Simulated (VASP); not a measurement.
# Sn (Fd-3m) in VASP: elastic constants with PBEsol

Aim: the elastic constants of Sn with PBEsol.

Everything below comes from runs of VASP 6.6.1. Logs are shortened: lines on timing, memory, paths and dates and some standing lists are left out, and cuts for length are marked.

### Step 1. The cell of the first run

It takes space group Fd-3m (No. 227, cubic). Conventional cell: a = 6.196 Å, b = 6.196 Å, c = 6.196 Å, α = 90.00°, β = 90.00°, γ = 90.00°. Within 3.5 Å of Sn (site symmetry -43m) lie 4 Sn at 2.68 Å.

This isn't the form of Sn at room conditions, which is tetragonal (white tin).

### Step 2. Elastic constants, PBEsol

INCAR reads:

```
ALGO = Normal
EDIFF = 1E-8
ENCUT = 600
GGA = PS
IBRION = 6
ISIF = 3
ISMEAR = -1
KPAR = 4
LASPH = T
LCHARG = F
LREAL = F
LWAVE = F
NBANDS = 21
NELM = 100
NFREE = 2
NSW = 1
POTIM = 0.015
PREC = Accurate
SIGMA = 0.08
```

KPOINTS reads:

```
k-points
0
Gamma
  14 14 14
```

POSCAR reads:

```
Sn
1.0
    0.0000000000      3.0980316733      3.0980316733
    3.0980316733      0.0000000000      3.0980316733
    3.0980316733      3.0980316733      0.0000000000
Sn
2
Direct
    0.5000000000      0.5000000000      0.5000000000
    0.7500000000      0.7500000000      0.7500000000
```

Potentials or basis: VASP PAW PBE potentials, release 64 (Sn_d).

Run with:

```console
$ cat potpaw_PBE.64/Sn_d/POTCAR > POTCAR
$ mpirun -np 4 vasp_std > vasp.out
```

OUTCAR:

```text
EDIFF = 1E-8
   ENCUT = 600
   GGA = PS
   IBRION = 6
   ISIF = 3
   ISMEAR = -1
   LASPH = T
   LREAL = F
   NELM = 100
   NFREE = 2
   NSW = 1
   POTIM = 0.015
   PREC = Accurate

 ion  position               nearest neighbor table
   1  0.500  0.500  0.500-   2 2.68   2 2.68   2 2.68   2 2.68
   2  0.750  0.750  0.750-   1 2.68   1 2.68   1 2.68   1 2.68

  LATTYP: Found a face centered cubic cell.
 ALAT       =     6.1960633466

  Lattice vectors:

 A1 = (   0.0000000000,   3.0980316733,   3.0980316733)
 A2 = (   3.0980316733,   0.0000000000,   3.0980316733)
 A3 = (   3.0980316733,   3.0980316733,   0.0000000000)

Analysis of symmetry for initial positions (statically):
=====================================================================
 Subroutine PRICEL returns:
 Original cell was already a primitive cell.

 Routine SETGRP: Setting up the symmetry group for a
 face centered cubic supercell.

 Subroutine GETGRP returns: Found 48 space group operations
 (whereof 24 operations were pure point group operations)
 out of a pool of 48 trial point group operations.

The static configuration has the point symmetry T_d .
 The point group associated with its full space group is O_h .

Analysis of symmetry for dynamics (positions and initial velocities):
=====================================================================
 Subroutine PRICEL returns:
 Original cell was already a primitive cell.

 Routine SETGRP: Setting up the symmetry group for a
 face centered cubic supercell.

 Subroutine GETGRP returns: Found 48 space group operations
 (whereof 24 operations were pure point group operations)
 out of a pool of 48 trial point group operations.

The dynamic configuration has the point symmetry T_d .
 The point group associated with its full space group is O_h .

 Subroutine INISYM returns: Found 48 space group operations
 (whereof 24 operations are pure point group operations),
[... 337 lines left out ...]

 val. band max:        7.2230134227   @ k =   0.0000   0.0000   0.0000
 cond. band min:       7.3053231819   @ k =   0.5000   0.0000   0.0000
 fundamental gap:      0.0823097592
 Fermi energy:         7.2286506687

 k-point     1 :       0.0000    0.0000    0.0000
  band No.  band energies     occupation
      1     -14.8776      2.00000
      2     -14.8705      2.00000
      3     -14.8627      2.00000
      4     -14.7882      2.00000
      5     -14.7880      2.00000
      6     -14.3436      2.00000
[... 565 lines left out ...]
     20      14.5988      0.00000
     21      15.3182      0.00000

 [... further k-points ...]
[... 5 lines left out ...]
  --------------------------------------------------------------------------------------
  -------------------------------------------------------------------------------------
  Total        3.6918411      3.6955841      3.6955841      0.0000000     -0.2220923      0.0000000
  in kB       99.4640251     99.5648663     99.5648663      0.0000000     -5.9835166      0.0000000
  external PRESSURE =      99.5312526 kB  Pullay stress =       0.0000000 kB
[... 17 lines left out ...]
  FREE ENERGIE OF THE ION-ELECTRON SYSTEM (eV)
  ---------------------------------------------------
  free  energy   TOTEN  =        -8.1891026797 eV

  energy  without entropy=       -8.1876757913  energy(sigma->0) =       -8.18838924

 INTERNAL STRAIN TENSORS FROM STRAINED CELLS
 ============================================

 INTERNAL STRAIN TENSOR FOR ION    1 for displacements in x,y,z  (eV/Angst):
          X           Y           Z          XY          YZ          ZX
  --------------------------------------------------------------------------------
  x     0.00000     0.00000    -0.00000     0.00000    14.81098     0.00000
  y     0.00000     0.00000     0.00000     0.00000    -0.00000    14.81136
  z     0.00000     0.00000    -0.00000    14.81276     0.00000    -0.00000

 INTERNAL STRAIN TENSORS FROM DISPLACED ATOMS
 ============================================

 INTERNAL STRAIN TENSOR FOR ION    1 for displacements in x,y,z  (eV/Angst):
          X           Y           Z          XY          YZ          ZX
  --------------------------------------------------------------------------------
  x     0.00000     0.00000     0.00000     0.00000    14.80924     0.00000
  y     0.00000     0.00000     0.00000     0.00000     0.00000    14.80924
  z     0.00000     0.00000     0.00000    14.80924     0.00000     0.00000

 INTERNAL STRAIN TENSOR FOR ION    2 for displacements in x,y,z  (eV/Angst):
          X           Y           Z          XY          YZ          ZX
  --------------------------------------------------------------------------------
  x     0.00000    -0.00000    -0.00000     0.00000   -14.80924     0.00000
  y    -0.00000     0.00000    -0.00000     0.00000     0.00000   -14.80924
  z    -0.00000    -0.00000     0.00000   -14.80924     0.00000     0.00000

 Eigenvectors and eigenvalues of the dynamical matrix
 ----------------------------------------------------

   1 f  =    6.735873 THz    42.322741 2PiTHz  224.684554 cm-1    27.857322 meV
             X         Y         Z           dx          dy          dz
      3.098032  3.098032  3.098032     0.000000   -0.707107    0.000000
      4.647048  4.647048  4.647048     0.000000    0.707107    0.000000
[... 21 lines left out ...]
   6 f  =    0.000000 THz     0.000000 2PiTHz    0.000000 cm-1     0.000000 meV
             X         Y         Z           dx          dy          dz
      3.098032  3.098032  3.098032     0.000000    0.000000    0.707107
      4.647048  4.647048  4.647048     0.000000    0.000000    0.707107

--------------------------------------------------------------------------------------------------------

 ELASTIC MODULI CONTR FROM IONIC RELAXATION (kBar)
 Direction    XX          YY          ZZ          XY          YZ          ZX
 --------------------------------------------------------------------------------
 XX          -0.0000     -0.0000     -0.0000     -0.0000      0.0000     -0.0000
 YY          -0.0000     -0.0000     -0.0000     -0.0000     -0.0000      0.0000
 ZZ          -0.0000     -0.0000     -0.0000      0.0000     -0.0000     -0.0000
 XY          -0.0000     -0.0000      0.0000   -536.2224      0.0000      0.0000
 YZ           0.0000     -0.0000     -0.0000      0.0000   -536.2224      0.0000
 ZX          -0.0000      0.0000     -0.0000      0.0000      0.0000   -536.2224
 --------------------------------------------------------------------------------

 TOTAL ELASTIC MODULI (kBar)
 Direction    XX          YY          ZZ          XY          YZ          ZX
 --------------------------------------------------------------------------------
 XX         949.0635    663.4690    663.4690     -0.0000      0.0000     -0.0000
 YY         663.4690    949.0635    663.4690     -0.0000     -0.0000     -0.0000
 ZZ         663.4690    663.4690    949.0635     -0.0000     -0.0000     -0.0000
 XY          -0.0000     -0.0000     -0.0000    289.0939      0.0000     -0.0000
 YZ           0.0000     -0.0000     -0.0000      0.0000    289.0939      0.0000
 ZX          -0.0000     -0.0000     -0.0000     -0.0000      0.0000    289.0939
 --------------------------------------------------------------------------------
```

OSZICAR:

```text
N       E                     dE             d eps       ncg     rms          rms(c)
DAV:   1     0.240922362528E+03    0.24092E+03   -0.15982E+04  4378   0.223E+03
[... 188 lines left out ...]
DAV:   2    -0.818912615930E+01   -0.72818E-02   -0.74719E-02 25936   0.233E+00    0.720E-02
DAV:   3    -0.818912865417E+01   -0.24949E-05   -0.60467E-04 22454   0.230E-01    0.464E-02
DAV:   4    -0.818910350521E+01    0.25149E-04   -0.76486E-05 27086   0.976E-02    0.565E-03
DAV:   5    -0.818910287049E+01    0.63472E-06   -0.77483E-06 21262   0.308E-02    0.231E-03
DAV:   6    -0.818910262064E+01    0.24985E-06   -0.72540E-07 24911   0.103E-02    0.736E-04
DAV:   7    -0.818910268727E+01   -0.66633E-07   -0.97708E-08 23038   0.397E-03    0.130E-04
DAV:   8    -0.818910267972E+01    0.75593E-08   -0.61341E-09 11601   0.732E-04
  15 F= -.81891027E+01 E0= -.81883892E+01  d E =-.142689E-02
```

stdout:

```text
POSCAR found type information on POSCAR Sn
 POSCAR found :  1 types and       2 ions
 scaLAPACK will be used
 -----------------------------------------------------------------------------
|                                                                             |
|                                                                             |
|     You enforced a specific xc type in the INCAR file but a different       |
|     I HOPE YOU KNOW WHAT YOU ARE DOING!                                     |
|                                                                             |
 -----------------------------------------------------------------------------

 LDA part: xc-table for (Slater+PW92), standard interpolation
 POSCAR, INCAR and KPOINTS ok, starting setup
 FFT: planning ... GRIDC
 FFT: planning ... GRID_SOFT
 FFT: planning ... GRID
 WAVECAR not read
 entering main loop
 Found     1 degrees of freedom:
 Adding 6 more for cell shape distortion
 Finite differences POTIM= 0.01500 DOF=   7
 bond charge predicted
 Finite differences progress:
 bond charge predicted
 Finite differences progress:
 bond charge predicted
 Finite differences progress:
 bond charge predicted
 Finite differences progress:
 bond charge predicted
 Finite differences progress:
 bond charge predicted
 Finite differences progress:
 bond charge predicted
 Finite differences progress:
 bond charge predicted
 Finite differences progress:
 bond charge predicted
 Finite differences progress:
 bond charge predicted
 Finite differences progress:
 bond charge predicted
 Finite differences progress:
 bond charge predicted
 Finite differences progress:
 bond charge predicted
 Finite differences progress:
 bond charge predicted
 Finite differences progress:
```

Run time: 54 min. Hardware: 4 MPI ranks of Oxide Virtual Turin-like, shared host; peak memory 1.4 GiB.

What came out:

```
Elastic constants C11, C12, C44 : 105, 76, 29 GPa
Voigt bulk modulus              : 86 GPa
Highest phonon frequency at Γ   : 225 cm⁻¹
```

Phonon frequencies in cm⁻¹ (negative: imaginary):
```csv
q point,frequencies
"(0.000, 0.000, 0.000)",0 0 0 225 225 225
```

Elastic tensor in Voigt notation (GPa, in the Cartesian axes of the cell as first typed):
```
105  76  76   0   0   0
 76 105  76   0   0   0
 76  76 105   0   0   0
  0   0   0  29   0   0
  0   0   0   0  29   0
  0   0   0   0   0  29
```

Clamped-ion elastic tensor (GPa):
```
105  76  76   0   0   0
 76 105  76   0   0   0
 76  76 105   0   0   0
  0   0   0  83   0   0
  0   0   0   0  83   0
  0   0   0   0   0  83
```

On the elastic constants: the cell is under a pressure of 9.9 GPa, the mean of the first three numbers on OUTCAR's first "in kB" line. That line isn't among those quoted here. By convention, VASP's IBRION = 6 tables give the curvature of the energy in logarithmic strain, while the moduli and stability follow from the slopes of stress against strain. In a stressed cell the two differ by the pressure in the nine constants of the upper-left block (C11, C12, …, C33). So 9.9 GPa was added to those nine, and the others, such as C44, are unchanged. That makes C11 105 GPa in place of 95, and the Voigt bulk modulus 86 GPa in place of 76. The table in the OUTCAR excerpt is as VASP printed it.

Caveat: the cell is under stress, which shifts elastic constants; the PAW data sets were made with another functional, which shifts forces and pressure a little; spin-orbit coupling is left out, which moves the levels of the heavy elements.
